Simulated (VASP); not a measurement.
A run of VASP 6.6.1 is set up as follows.

The input INCAR:

```
SYSTEM = Ti
  PREC = Accurate
  ENCUT = 520
  EDIFF = 1E-6
  ISMEAR = 0
  SIGMA = 0.15
  LREAL = .False.
  LASPH = .True.
  NELM = 60
  ALGO = Fast
  ISIF = 2
  LWAVE = .False.
  LCHARG = .True.
  GGA = PS
  LELF = .True.
  LVHAR = .True.
  NBANDS = 19
```

The input KPOINTS:

```
Automatic mesh
0
Gamma
  18 18 10
  0 0 0
```

The input POSCAR:

```
Ti
1.0
    2.8319979460      0.0000000000      0.0000000000
   -1.4159989730      2.4525821647      0.0000000000
    0.0000000000      0.0000000000      4.8734400000
Ti
2
Direct
    0.3333333333      0.6666666667      0.2500000000
    0.6666666667      0.3333333333      0.7500000000
```

Potentials or basis: VASP PAW PBE potentials, release 64 (Ti_sv).

The run is started by

```sh
$ cat potpaw_PBE.64/Ti_sv/POTCAR > POTCAR
$ mpirun -np 1 vasp_std > vasp.out
```

Problem. Predict the band gap on the k mesh.

Solution. Zero (bands 12 and 13 overlap by 0.74 eV).

Problem. Estimate the pressure.

Solution. -1.7 GPa.

Stress tensor (GPa, compression positive):
```
 1.16  0.00  0.00
 0.00  1.16  0.00
 0.00  0.00 -7.44
```

Caveat: the cell differs from its parent crystal (strain -0.040 along x and y, +0.040 along z); the stress differs along the axes, from -7 to 1 GPa; the PAW data sets were made with another functional, which shifts forces and pressure a little.

The PBEsol single point behind this (2 atoms in its input) took 4.4 min of wall time on one MPI rank of AMD EPYC 9R45 (Zen 5). The host was shared with other jobs.
